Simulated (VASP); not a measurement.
# Ga (C2/c) in VASP: single point with PBE

Aim: the single point of Ga with PBE.

Program: VASP 6.6.1. These are calculated values, not measurements. Logs are shortened: lines on timing, memory, paths and dates and some standing lists are left out, and cuts for length are marked.

### Step 1. The cell of the first run

The structure is monoclinic, space group C2/c (No. 15). The conventional cell has a = 2.794 Å, b = 8.251 Å, c = 3.338 Å, α = 90.00°, β = 93.47°, γ = 90.00°. Within 3.6 Å of Ga (site symmetry 2) lie 10 Ga at 2.76 to 3.34 Å.

### Step 2. Single point, PBE

INCAR

```
SYSTEM = Ga
PREC = Accurate ; ENCUT = 500
EDIFF = 1E-6 ; ISMEAR = -1
SIGMA = 0.1 ; LREAL = .FALSE.
LASPH = .TRUE. ; NELM = 120
ALGO = Normal ; ISIF = 2
LWAVE = .FALSE. ; LCHARG = .FALSE.
GGA = PE ; NBANDS = 20
GGA_COMPAT = .FALSE.
```

KPOINTS

```
regular mesh
0
G
  19 19 16
  0 0 0
```

POSCAR

```
Ga
1.0
    1.3969986710     -4.1254087945     -0.0174243585
    1.3969986710      4.1254087945     -0.0174243585
   -0.1605924715      0.0000000000      3.3344909281
Ga
2
Direct
    0.8668376019      0.1331623981      0.2500000000
    0.1331623981      0.8668376019      0.7500000000
```

Potentials or basis: VASP PAW PBE potentials, release 64 (Ga_d).

Started as:

```
$ cat potpaw_PBE.64/Ga_d/POTCAR > POTCAR
$ mpirun -np 1 vasp_std > vasp.out
```

OUTCAR:

```text
SYSTEM = Ga
   PREC = Accurate
   ENCUT = 500
   EDIFF = 1E-6
   ISMEAR = -1
   LREAL = .FALSE.
   LASPH = .TRUE.
   NELM = 120
   ISIF = 2
   GGA = PE

 ion  position               nearest neighbor table
   1  0.867  0.133  0.250-   2 2.76   2 2.76   2 2.86   2 2.86
   2  0.133  0.867  0.750-   1 2.76   1 2.76   1 2.86   1 2.86

  LATTYP: Found a base centered monoclinic cell.
 ALAT       =     2.7942146625
 B/A-ratio  =     2.9528216639
 C/A-ratio  =     1.1947385007
 COS(beta)  =    -0.0605588179

  Lattice vectors:

 A1 = (   1.3969986710,  -4.1254087945,  -0.0174243585)
 A2 = (   1.3969986710,   4.1254087945,  -0.0174243585)
 A3 = (  -0.1605924715,   0.0000000000,   3.3344909281)

Analysis of symmetry for initial positions (statically):
=====================================================================
 Subroutine PRICEL returns:
 Original cell was already a primitive cell.

 Routine SETGRP: Setting up the symmetry group for a
 base centered monoclinic supercell.

 Subroutine GETGRP returns: Found  4 space group operations
 (whereof  2 operations were pure point group operations)
 out of a pool of  4 trial point group operations.

The static configuration has the point symmetry S_2 .
 The point group associated with its full space group is C_2h.

Analysis of symmetry for dynamics (positions and initial velocities):
=====================================================================
 Subroutine PRICEL returns:
 Original cell was already a primitive cell.

 Routine SETGRP: Setting up the symmetry group for a
 base centered monoclinic supercell.

 Subroutine GETGRP returns: Found  4 space group operations
 (whereof  2 operations were pure point group operations)
 out of a pool of  4 trial point group operations.

The dynamic configuration has the point symmetry S_2 .
 The point group associated with its full space group is C_2h.

 Subroutine INISYM returns: Found  4 space group operations
 (whereof  2 operations are pure point group operations),
 and found     1 'primitive' translations

----------------------------------------------------------------------------------------

                                     Primitive cell

  volume of cell :      38.4115

  direct lattice vectors                    reciprocal lattice vectors
     1.396998671 -4.125408795 -0.017424359     0.358125272 -0.121200110  0.017247677
     1.396998671  4.125408795 -0.017424359     0.358125272  0.121200110  0.017247677
    -0.160592472  0.000000000  3.334490928     0.003742762  0.000000000  0.300076108

  length of vectors
     4.355560425  4.355560425  3.338355837     0.378471478  0.378471478  0.300099448

  position of ions in fractional coordinates (direct lattice)
     0.866837602  0.133162398  0.250000000
     0.133162398  0.866837602  0.750000000

  ion indices of the primitive-cell ions
   primitive index   ion index
                 1           1
                 2           2

----------------------------------------------------------------------------------------

 KPOINTS: regular mesh

Automatic generation of k-mesh.
 Grid dimensions read from file:
 generate k-points for:   19   19   16

 Generating k-lattice:

  Cartesian coordinates                     Fractional coordinates (reciprocal lattice)
     0.018848699 -0.006378953  0.000907772     0.052631579 -0.000000000  0.000000000
     0.018848699  0.006378953  0.000907772    -0.000000000  0.052631579  0.000000000
     0.000233923  0.000000000  0.018754757     0.000000000  0.000000000  0.062500000

  Length of vectors
     0.019919551  0.019919551  0.018756216

  Shift w.r.t. Gamma in fractional coordinates (k-lattice)
     0.000000000  0.000000000  0.000000000

 Subroutine IBZKPT returns following result:
 ===========================================

 Found   1530 irreducible k-points:

 Following reciprocal coordinates:
            Coordinates               Weight
  0.000000  0.000000  0.000000      1.000000
  0.052632 -0.000000  0.000000      4.000000
  0.105263 -0.000000  0.000000      4.000000
  0.157895 -0.000000  0.000000      4.000000
  0.210526 -0.000000  0.000000      4.000000
  0.263158 -0.000000  0.000000      4.000000
[... 16 lines left out ...]
 -0.315789  0.052632 -0.000000      4.000000
 -0.263158  0.052632  0.000000      4.000000
 [... further k-points ...]
   k-points           NKPTS =   1530   k-points in BZ     NKDIM =   1530   number of bands    NBANDS=     20
   number of dos      NEDOS =    301   number of ions     NIONS =      2
   total plane-waves  NPLWV =  24576
   dimension x,y,z NGX =    32 NGY =   32 NGZ =   24
   dimension x,y,z NGXF=    64 NGYF=   64 NGZF=   48
   ions per type =               2
   NGX,Y,Z   is equivalent  to a cutoff of  12.21, 12.21, 11.95 a.u.
   NGXF,Y,Z  is equivalent  to a cutoff of  24.43, 24.43, 23.90 a.u.
 SYSTEM =  Ga
   PREC   = accura    normal or accurate (medium, high low for compatibility)
   ISTART =      0    job   : 0-new  1-cont  2-samecut
   ICHARG =      2    charge: 1-file 2-atom 10-const
   ISPIN  =      1    spin polarized calculation?
   LNONCOLLINEAR =      F non collinear calculations
   LSORBIT =      F    spin-orbit coupling
   LASPH  =      T    aspherical Exc in radial PAW
   ENCUT  =  500.0 eV  36.75 Ry    6.06 a.u.   7.94  7.94  6.09*2*pi/ulx,y,z
   NELM   =    120;   NELMIN=  2; NELMDL= -5     # of ELM steps
   EDIFF  = 0.1E-05   stopping-criterion for ELM
   LREAL  =      F    real-space projection
   EDIFFG = 0.1E-04   stopping-criterion for IOM
   NSW    =      0    number of steps for IOM
   IBRION =     -1    ionic relax: 0-MD 1-quasi-New 2-CG
   NFREE  =      0    steps in history (QN), initial steepest desc. (CG)
   ISIF   =      2    stress and relaxation
   ISYM   =      2    0-nonsym 1-usesym 2-fastsym
   POTIM  = 0.5000    time-step for ionic-motion
   TEBEG  =    0.0;   TEEND  =   0.0 temperature during run
   PSTRESS=    0.0 pullay stress
   NELECT =      26.0000    total number of electrons
   NUPDOWN=      -1.0000    fix difference up-down
   EMIN   =  10.00;   EMAX   =-10.00  energy-range for DOS
   EFERMI =   0.00;   METHOD = LEGACY
   ISMEAR =    -1;   SIGMA  =   0.10  broadening in eV -4-tet -1-fermi 0-gaus
   EFERMI_NEDOS =   21; number of points for ismear=-14 and -15
   IALGO  =     38    algorithm
   IMIX   =      4    mixing-type and parameters
     AMIX     =   0.40;   BMIX     =  1.00
     AMIX_MAG =   1.60;   BMIX_MAG =  1.00
  volume/ion in A,a.u.               =      19.21       129.61
  Fermi-wavevector in a.u.,A,eV,Ry     =   1.437404  2.716299 28.111397  2.066129
  Thomas-Fermi vector in A             =   2.556485
   LORBIT       =      0    0 simple, 1 ext, 2 COOP (PROOUT), +10 PAW based schemes
   GGA     = PE    functional components
   LHFCALC =     F    Hartree Fock is set to
   AEXX    =    0.0000 exact exchange contribution
   IVDW    =     0    specifies the selected vdW correction
   LEPSILON=     F    determine dielectric tensor
   LRPA    =     F    only Hartree local field effects (RPA)
 non-spin polarized calculation
  energy-cutoff  :      500.00
  volume of cell :       38.41
 maximum number of plane-waves:       996
   NGX = 15   NGY = 15   NGZ = 13

 number of electron      25.9999982 magnetization

 Free energy of the ion-electron system (eV)
  ---------------------------------------------------
  ext. energy  EPLUGINS =         0.00000000
  ---------------------------------------------------
  free energy    TOTEN  =        -5.79309577 eV

  energy without entropy =       -5.76793134  energy(sigma->0) =       -5.78051356

 E-fermi :   5.3584     XC(G=0): -10.8831

 val. band max:        5.3582277532   @ k =   0.4211   0.0526   0.0000
 cond. band min:       5.3605119858   @ k =  -0.3684   0.0526   0.5000
 fundamental gap:      0.0022842326
 Fermi energy:         5.3584250757

 k-point     1 :       0.0000    0.0000    0.0000
  band No.  band energies     occupation
      1      -9.7656      2.00000
      2      -9.7569      2.00000
      3      -9.7241      2.00000
      4      -9.7064      2.00000
      5      -9.4634      2.00000
      6      -9.4615      2.00000
[... 12 lines left out ...]
     19      15.9085      0.00000
     20      18.2749      0.00000

 k-point     2 :       0.0526   -0.0000    0.0000
  band No.  band energies     occupation
      1      -9.7603      2.00000
      2      -9.7549      2.00000
      3      -9.7182      2.00000
      4      -9.6975      2.00000
      5      -9.4679      2.00000
      6      -9.4653      2.00000
[... 12 lines left out ...]
     19      16.1412      0.00000
     20      18.8176      0.00000

 k-point     3 :       0.1053   -0.0000    0.0000
  band No.  band energies     occupation
      1      -9.7492      2.00000
      2      -9.7460      2.00000
      3      -9.7021      2.00000
      4      -9.6699      2.00000
      5      -9.4812      2.00000
      6      -9.4765      2.00000
[... 12 lines left out ...]
     19      16.2777      0.00000
     20      19.1639      0.00000

 k-point     4 :       0.1579   -0.0000    0.0000
  band No.  band energies     occupation
      1      -9.7403      2.00000
      2      -9.7280      2.00000
      3      -9.6768      2.00000
      4      -9.6276      2.00000
      5      -9.5019      2.00000
      6      -9.4940      2.00000
[... 12 lines left out ...]
     19      16.3776      0.00000
     20      19.6504      0.00000

 k-point     5 :       0.2105   -0.0000    0.0000
  band No.  band energies     occupation
      1      -9.7297      2.00000
      2      -9.7092      2.00000
      3      -9.6458      2.00000
      4      -9.5855      2.00000
      5      -9.5275      2.00000
      6      -9.5072      2.00000
[... 12 lines left out ...]
     19      16.4970      0.00000
     20      20.1006      0.00000

 k-point     6 :       0.2632   -0.0000    0.0000
  band No.  band energies     occupation
      1      -9.7190      2.00000
      2      -9.6915      2.00000
      3      -9.6182      2.00000
      4      -9.5817      2.00000
      5      -9.5556      2.00000
      6      -9.4815      2.00000
[... 12 lines left out ...]
     19      16.6157      0.00000
     20      19.2993      0.00000

 k-point     7 :       0.3158    0.0000    0.0000
  band No.  band energies     occupation
      1      -9.7097      2.00000
      2      -9.6785      2.00000
      3      -9.6093      2.00000
      4      -9.5945      2.00000
      5      -9.5823      2.00000
      6      -9.4916      2.00000
[... 12 lines left out ...]
     19      16.6033      0.00000
     20      18.2988      0.00000
[... 277 lines left out ...]
 k-point    20 :      -0.4737    0.0526   -0.0000
  band No.  band energies     occupation
      1      -9.6932      2.00000
      2      -9.6864      2.00000
      3      -9.6385      2.00000
      4      -9.6036      2.00000
      5      -9.5921      2.00000
      6      -9.4960      2.00000
[... 12 lines left out ...]
     19      15.2320      0.00000
     20      16.9815      0.00000

 k-point    21 :      -0.4211    0.0526   -0.0000
  band No.  band energies     occupation
      1      -9.6935      2.00000
      2      -9.6777      2.00000
      3      -9.6241      2.00000
      4      -9.6006      2.00000
      5      -9.5955      2.00000
      6      -9.4919      2.00000
[... 12 lines left out ...]
     19      15.6066      0.00000
     20      17.1969      0.00000

 k-point    22 :      -0.3684    0.0526   -0.0000
  band No.  band energies     occupation
      1      -9.6986      2.00000
      2      -9.6749      2.00000
      3      -9.6081      2.00000
      4      -9.6012      2.00000
      5      -9.5890      2.00000
      6      -9.4854      2.00000
[... 12 lines left out ...]
     19      16.1430      0.00000
     20      17.7465      0.00000

 k-point    23 :      -0.3158    0.0526   -0.0000
  band No.  band energies     occupation
      1      -9.7074      2.00000
      2      -9.6847      2.00000
      3      -9.6252      2.00000
      4      -9.5849      2.00000
      5      -9.5643      2.00000
      6      -9.4818      2.00000
[... 12 lines left out ...]
     19      16.1377      0.00000
     20      18.8713      0.00000

 k-point    24 :      -0.2632    0.0526    0.0000
  band No.  band energies     occupation
      1      -9.7186      2.00000
      2      -9.7024      2.00000
      3      -9.6560      2.00000
      4      -9.5778      2.00000
      5      -9.5358      2.00000
      6      -9.5133      2.00000
[... 12 lines left out ...]
     19      16.0306      0.00000
     20      20.1085      0.00000

 [... further k-points ...]

------------------------ aborting loop because EDIFF is reached ----------------------------------------

  FORCE on cell =-STRESS in cart. coord.  units (eV):
  Direction    XX          YY          ZZ          XY          YZ          ZX
  --------------------------------------------------------------------------------------
  -------------------------------------------------------------------------------------
  Total        0.0294306     -0.0831190      0.0111147      0.0000000      0.0000000      0.0383984
  in kB        1.2275745     -3.4669658      0.4636029      0.0000000      0.0000000      1.6016293
  external PRESSURE =      -0.5919295 kB  Pullay stress =       0.0000000 kB

 VOLUME and BASIS-vectors are now :
 -----------------------------------------------------------------------------
  energy-cutoff  :      500.00
  volume of cell :       38.41
      direct lattice vectors                 reciprocal lattice vectors
     1.396998671 -4.125408795 -0.017424359     0.358125272 -0.121200110  0.017247677
     1.396998671  4.125408795 -0.017424359     0.358125272  0.121200110  0.017247677
    -0.160592472  0.000000000  3.334490928     0.003742762  0.000000000  0.300076108

 POSITION                                       TOTAL-FORCE (eV/Angst)
 -----------------------------------------------------------------------------------
      1.35685     -3.02671      0.81620         0.000000      0.007783     -0.000000
      1.27655      3.02671      2.48344        -0.000000     -0.007783      0.000000
 -----------------------------------------------------------------------------------
    total drift:                                0.000000      0.000000     -0.000000

  FREE ENERGIE OF THE ION-ELECTRON SYSTEM (eV)
  ---------------------------------------------------
  free  energy   TOTEN  =        -5.7930957739 eV

  energy  without entropy=       -5.7679313368  energy(sigma->0) =       -5.78051356
```

It took 6.7 min on 1 thread of Intel Xeon Platinum 8488C (Sapphire Rapids), shared host; peak memory 0.88 GiB.

What came out:

```
Free energy            : -5.7931 eV
Pressure               : -0.1 GPa
Largest force          : 0.008 eV/Å
Band gap on the k mesh : zero (bands 13 and 14 overlap by 8.23 eV)
```

Forces in eV/Å, atoms in the order of the input:
```
Ga   0.000  0.008  0.000
Ga   0.000 -0.008  0.000
```

Stress tensor (GPa, compression positive):
```
 0.12  0.00  0.16
 0.00 -0.35  0.00
 0.16  0.00  0.05
```

Levels at points of the mesh, in eV from the Fermi level:
| k point | band 11 | band 12 | band 13 | band 14 | band 15 | band 16 |
| --- | --- | --- | --- | --- | --- | --- |
| (0.00, 0.00, 0.00) | -11.00 | -2.16 | -1.96 | 1.86 | 5.57 | 9.34 |
| (0.00, 0.00, 0.50) | -7.57 | -7.57 | 1.51 | 1.51 | 2.20 | 2.20 |
